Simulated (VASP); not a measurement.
# LiNbO3 (R-3c) in VASP: a series of runs, part 2 of 2

VASP 6.6.1. The steps go on from the part before.

## Step 3: Single point, PBE

This run uses another cell than the first one, of 10.29 Å³/atom.

File INCAR:

```
SYSTEM = LiNbO3
  PREC = Accurate
  ENCUT = 750
  EDIFF = 1E-6
  ISMEAR = 0
  SIGMA = 0.05
  LREAL = .FALSE.
  LASPH = .TRUE.
  NELM = 120
  ALGO = Normal
  ISIF = 2
  LWAVE = .FALSE.
  LCHARG = .FALSE.
  GGA = PE
  NBANDS = 45
  GGA_COMPAT = .FALSE.
```

File KPOINTS:

```
Automatic mesh
0
G
  6 6 6
  0 0 0
```

File POSCAR:

```
LiNbO3
1.0
   -2.5689000000      4.4494653195      0.0000000000
   -5.1378000000      0.0000000000      0.0000000000
   -2.5689000000      1.4831551065      4.4995666667
Li Nb O
2 2 6
Direct
    0.7500000000      0.7500000000      0.7500000000
    0.2500000000      0.2500000000      0.2500000000
    0.0000000000      0.0000000000      0.0000000000
    0.5000000000      0.5000000000      0.5000000000
    0.2500000000      0.8756500000      0.2500000000
    0.6243500000      0.2500000000      0.2500000000
    0.8756500000      0.6243500000      0.2500000000
    0.3756500000      0.7500000000      0.7500000000
    0.7500000000      0.1243500000      0.7500000000
    0.1243500000      0.3756500000      0.7500000000
```

Potentials or basis: VASP PAW PBE potentials, release 64 (Li_sv, Nb_sv, O).

The run is started by

```bash
$ cat potpaw_PBE.64/Li_sv/POTCAR potpaw_PBE.64/Nb_sv/POTCAR potpaw_PBE.64/O/POTCAR > POTCAR
$ mpirun -np 1 vasp_std > vasp.out
```

OUTCAR:

```text
SYSTEM = LiNbO3
   PREC = Accurate
   ENCUT = 750
   EDIFF = 1E-6
   ISMEAR = 0
   LREAL = .FALSE.
   LASPH = .TRUE.
   NELM = 120
   ISIF = 2
   GGA = PE

 ion  position               nearest neighbor table
   1  0.750  0.750  0.750-   8 1.92  10 1.92   9 1.92
   2  0.250  0.250  0.250-   6 1.92   7 1.92   5 1.92
   3  0.000  0.000  0.000-   5 1.97   9 1.97   8 1.97   6 1.97   7 1.97  10 1.97
   4  0.500  0.500  0.500-   5 1.97   9 1.97   7 1.97  10 1.97   6 1.97   8 1.97
   5  0.250  0.876  0.250-   2 1.92   3 1.97   4 1.97
   6  0.624  0.250  0.250-   2 1.92   3 1.97   4 1.97
   7  0.876  0.624  0.250-   2 1.92   4 1.97   3 1.97
   8  0.376  0.750  0.750-   1 1.92   3 1.97   4 1.97
   9  0.750  0.124  0.750-   1 1.92   3 1.97   4 1.97
  10  0.124  0.376  0.750-   1 1.92   4 1.97   3 1.97

  LATTYP: Found a trigonal (rhomboedric) cell.
 ALAT       =     5.3893502825
 COS(alpha) =     0.5455861393

  Lattice vectors:

 A1 = (   0.0000000000,  -2.9663102130,   4.4995666667)
 A2 = (   2.5689000000,   1.4831551065,   4.4995666667)
 A3 = (  -2.5689000000,   1.4831551065,   4.4995666667)

Analysis of symmetry for initial positions (statically):
=====================================================================
 Subroutine PRICEL returns:
 Original cell was already a primitive cell.

 Routine SETGRP: Setting up the symmetry group for a
 trigonal (rhombohedral) supercell.

 Subroutine GETGRP returns: Found 12 space group operations
 (whereof  6 operations were pure point group operations)
 out of a pool of 12 trial point group operations.

The static configuration has the point symmetry S_6 .
 The point group associated with its full space group is D_3d.

Analysis of symmetry for dynamics (positions and initial velocities):
[... 153 lines left out ...]
   GGA     = PE    functional components
   LHFCALC =     F    Hartree Fock is set to
   AEXX    =    0.0000 exact exchange contribution
   IVDW    =     0    specifies the selected vdW correction
   LEPSILON=     F    determine dielectric tensor
   LRPA    =     F    only Hartree local field effects (RPA)
 non-spin polarized calculation
 Gauss-broadening in eV      SIGMA  =   0.05
  energy-cutoff  :      750.00
  volume of cell :      102.86
 maximum number of plane-waves:      4822
 NGX is ok and might be reduce to    48

 number of electron      68.0000009 magnetization

 Free energy of the ion-electron system (eV)
  ---------------------------------------------------
  ext. energy  EPLUGINS =         0.00000000
  ---------------------------------------------------
  free energy    TOTEN  =       -79.62540973 eV

  energy without entropy =      -79.62540973  energy(sigma->0) =      -79.62540973

 E-fermi :   4.2441     XC(G=0): -10.9740

 val. band max:        4.0186342139   @ k =   0.0000   0.0000   0.0000
 cond. band min:       6.6916904356   @ k =   0.5000   0.5000  -0.0000
 fundamental gap:      2.6730562218
 Fermi energy:         4.2440656699

 k-point     1 :       0.0000    0.0000    0.0000
  band No.  band energies     occupation
      1     -50.3269      2.00000
      2     -50.3083      2.00000
      3     -38.6553      2.00000
      4     -38.6528      2.00000
      5     -26.6072      2.00000
      6     -26.6072      2.00000
[... 1141 lines left out ...]
     44      14.1356      0.00000
     45      14.3483      0.00000

 [... further k-points ...]

------------------------ aborting loop because EDIFF is reached ----------------------------------------

  FORCE on cell =-STRESS in cart. coord.  units (eV):
  Direction    XX          YY          ZZ          XY          YZ          ZX
  --------------------------------------------------------------------------------------
  -------------------------------------------------------------------------------------
  Total        6.0319270      6.0319270      6.4218809      0.0000000     -0.0000000      0.0000000
  in kB       93.9530639     93.9530639    100.0269710      0.0000000     -0.0000000      0.0000000
  external PRESSURE =      95.9776996 kB  Pullay stress =       0.0000000 kB

 VOLUME and BASIS-vectors are now :
 -----------------------------------------------------------------------------
  energy-cutoff  :      750.00
  volume of cell :      102.86
      direct lattice vectors                 reciprocal lattice vectors
    -2.568900000  4.449465319  0.000000000     0.000000000  0.224746105 -0.074081208
    -5.137800000  0.000000000  0.000000000    -0.194635836 -0.112373053 -0.074081208
    -2.568900000  1.483155106  4.499566667     0.000000000  0.000000000  0.222243623

 POSITION                                       TOTAL-FORCE (eV/Angst)
 -----------------------------------------------------------------------------------
     -7.70670      4.44947      3.37468         0.000000      0.000000     -0.000000
     -2.56890      1.48316      1.12489         0.000000      0.000000      0.000000
      0.00000      0.00000      0.00000         0.000000      0.000000      0.000000
     -5.13780      2.96631      2.24978         0.000000      0.000000      0.000000
     -5.78336      1.48316      1.12489        -0.122364      0.000000      0.000000
     -3.53057      3.14881      1.12489         0.061182     -0.105970      0.000000
     -6.09947      4.26696      1.12489         0.061182      0.105970     -0.000000
     -6.74503      2.78381      3.37468        -0.061182      0.105970     -0.000000
     -4.49224      4.44947      3.37468         0.122364      0.000000     -0.000000
     -4.17613      1.66566      3.37468        -0.061182     -0.105970      0.000000
 -----------------------------------------------------------------------------------
    total drift:                               -0.000000      0.000000      0.000000

  FREE ENERGIE OF THE ION-ELECTRON SYSTEM (eV)
  ---------------------------------------------------
  free  energy   TOTEN  =       -79.6254097291 eV

  energy  without entropy=      -79.6254097290  energy(sigma->0) =      -79.62540973
```

Wall time 10 min (1 thread of Oxide Virtual Turin-like, shared host); peak memory 0.39 GiB.

What came out:

| Item | Value |
| --- | --- |
| Free energy | -79.6254 eV |
| Pressure | 9.6 GPa |
| Largest force | 0.122 eV/Å |
| Band gap on the k mesh | 2.67 eV (least direct gap 2.73 eV) |

Forces on the atoms (eV/Å):
```
Li   0.000  0.000  0.000
Li   0.000  0.000  0.000
Nb   0.000  0.000  0.000
Nb   0.000  0.000  0.000
O   -0.122  0.000  0.000
O    0.061 -0.106  0.000
O    0.061  0.106  0.000
O   -0.061  0.106  0.000
O    0.122  0.000  0.000
O   -0.061 -0.106  0.000
```

Stress tensor (GPa, compression positive):
```
 9.40  0.00  0.00
 0.00  9.40  0.00
 0.00  0.00 10.00
```

Levels at points of the mesh, in eV from the valence-band top:
```csv
k point,band 30,band 31,band 32,band 33,band 34,band 35,band 36,band 37,band 38,band 39
"(0.00, 0.00, 0.00)",-0.33,-0.33,-0.20,-0.20,0.00,2.73,2.73,2.87,4.85,4.85
"(0.50, 0.00, 0.00)",-0.52,-0.29,-0.29,-0.22,-0.22,4.32,4.32,4.37,4.37,4.56
"(0.50, 0.50, 0.00)",-1.06,-0.89,-0.44,-0.33,-0.26,2.67,3.71,4.09,4.55,5.25
"(0.00, 0.00, 0.50)",-0.61,-0.32,-0.32,-0.32,-0.32,4.32,4.32,4.66,4.66,4.66
```

Caveat: the cell stands under pressure. Expect the measured gap to be larger: semilocal functionals such as PBE lack the derivative discontinuity.

## Step 4: Single point, PBEsol

This run uses another cell than the first one, of 10.29 Å³/atom.

File INCAR:

```
PREC = Accurate
ENCUT = 750
EDIFF = 1E-6
ISMEAR = 0
SIGMA = 0.05
LREAL = F
LASPH = T
NELM = 120
ALGO = Normal
ISIF = 2
LWAVE = F
LCHARG = T
GGA = PS
LELF = T
LVHAR = T
NBANDS = 45
GGA_COMPAT = F
```

File KPOINTS:

```
Automatic mesh
0
Gamma
  6 6 6
```

POSCAR is that of step 3.

The run is started by

```bash
$ cat potpaw_PBE.64/Li_sv/POTCAR potpaw_PBE.64/Nb_sv/POTCAR potpaw_PBE.64/O/POTCAR > POTCAR
$ mpirun -np 1 vasp_std > vasp.out
```

Run time: 9.3 min. Hardware: 1 thread of Oxide Virtual Turin-like, shared host; peak memory 0.4 GiB.

The run converged. Its results:

```yaml
Free_energy: -83.1723 eV
Pressure: 4.0 GPa
Largest_force: 0.046 eV/Å
Band_gap_on_the_k_mesh: 2.63 eV (least direct gap 2.69 eV)
```

Forces in eV/Å, atoms in the order of the input:
```
Li   0.000  0.000  0.000
Li   0.000  0.000  0.000
Nb   0.000  0.000  0.000
Nb   0.000  0.000  0.000
O    0.046  0.000  0.000
O   -0.023  0.040  0.000
O   -0.023 -0.040  0.000
O    0.023 -0.040  0.000
O   -0.046  0.000  0.000
O    0.023  0.040  0.000
```

Stress tensor (GPa, compression positive):
```
3.93 0.00 0.00
0.00 3.93 0.00
0.00 0.00 4.28
```

Levels at points of the mesh, in eV from the valence-band top:
```tsv
k point	band 31	band 32	band 33	band 34	band 35	band 36	band 37	band 38
(0.00, 0.00, 0.00)	-0.33	-0.21	-0.21	0.00	2.69	2.69	2.83	4.85
(0.50, 0.00, 0.00)	-0.29	-0.29	-0.22	-0.22	4.29	4.29	4.34	4.34
(0.50, 0.50, 0.00)	-0.90	-0.45	-0.34	-0.27	2.63	3.69	4.07	4.53
(0.00, 0.00, 0.50)	-0.33	-0.33	-0.33	-0.33	4.29	4.29	4.64	4.64
```

Caveat: the cell stands under pressure; the PAW data sets were made with another functional, which shifts forces and pressure a little. A k mesh can miss the band edges.

## Step 5: The runs side by side

| level | cell | gap on the mesh (eV) | pressure (GPa) | largest force (eV/Å) |
| --- | --- | --- | --- | --- |
| PBE | a = 5.033, b = 5.033, c = 5.279 Å, angles 61.5, 61.5, 60.0°, 10 atoms | 2.87 | 27.1 | 0.68 |
| PBE | a = 5.138, b = 5.138, c = 5.389 Å, angles 61.5, 61.5, 60.0°, 10 atoms | 2.67 | 9.6 | 0.12 |
| PBEsol | a = 5.138, b = 5.138, c = 5.389 Å, angles 61.5, 61.5, 60.0°, 10 atoms | 2.63 | 4.0 | 0.05 |

Alike in all rows: task single point; potentials or basis VASP PAW PBE potentials, release 64 (Li_sv, Nb_sv, O); no spin polarisation; k mesh 6 × 6 × 6; cutoff (eV) 750; smearing gaussian 0.05 eV.

Caveats: the cell stands under pressure; the PAW data sets were made with another functional, which shifts forces and pressure a little (at least some runs).

Absolute energies hang on the potentials; compare differences alone.
